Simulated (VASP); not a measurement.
Write the native input for VASP 6.6.1 that does the following.

| Quantity | Value |
| --- | --- |
| Task | single point |
| Functional | PBE |
| Potentials or basis | VASP PAW PBE potentials, release 64 (Hg, P, Na_pv) |
| Cutoff | 500 eV |
| k mesh | 6 × 6 × 6 |
| Occupations | fermi-dirac, width 0.0325 eV |
| Spin | no spin polarisation |
| Dipole correction | no |
| Further INCAR settings | ALGO = Normal; EDIFF = 1e-06; NBANDS = 41 |

The structure of Na2HgP lies in POSCAR:

```
Na2HgP
1.0
    4.5771720000      3.6849660000      0.0000000000
    4.5771720000     -3.6849660000      0.0000000000
    0.0000000000      0.0000000000     -5.5960810000
Hg P Na
2 2 4
Direct
    0.5000000000      0.5000000000      0.0000000000
    0.5000000000      0.5000000000      0.5000000000
    0.2405000000      0.7595000000      0.7500000000
    0.7595000000      0.2405000000      0.2500000000
    0.6861000000      0.9685000000      0.7500000000
    0.3139000000      0.0315000000      0.2500000000
    0.9685000000      0.6861000000      0.2500000000
    0.0315000000      0.3139000000      0.7500000000
```

These files were run (other wordings do the same):

INCAR

```
PREC = Accurate
ENCUT = 500
EDIFF = 1E-6
ISMEAR = -1
SIGMA = 0.0325
LREAL = F
LASPH = T
NELM = 120
ALGO = Normal
ISIF = 2
LWAVE = F
LCHARG = F
GGA = PE
NBANDS = 41
GGA_COMPAT = F
```

KPOINTS

```
Automatic mesh
0
Gamma
  6 6 6
```

Potentials or basis: VASP PAW PBE potentials, release 64 (Hg, P, Na_pv).

Command:

```console
$ cat potpaw_PBE.64/Hg/POTCAR potpaw_PBE.64/P/POTCAR potpaw_PBE.64/Na_pv/POTCAR > POTCAR
$ mpirun -np 1 vasp_std > vasp.out
```

Results of the run:

* Pressure: 5.1 GPa
* Largest force: 2.631 eV/Å
* Band gap on the k mesh: zero (bands 31 and 32 overlap by 2.10 eV)

Caveat: the stress differs along the axes, from -1 to 9 GPa; spin-orbit coupling is left out, which moves the levels of the heavy elements; forces of over 1 eV/Å act on the atoms, so gaps and moduli don't describe the material at rest.

Run time: 6.2 min on 1 thread of Intel(R) Xeon(R) Processor (Emerald Rapids), with other jobs on the host, peak memory 0.5 GiB.
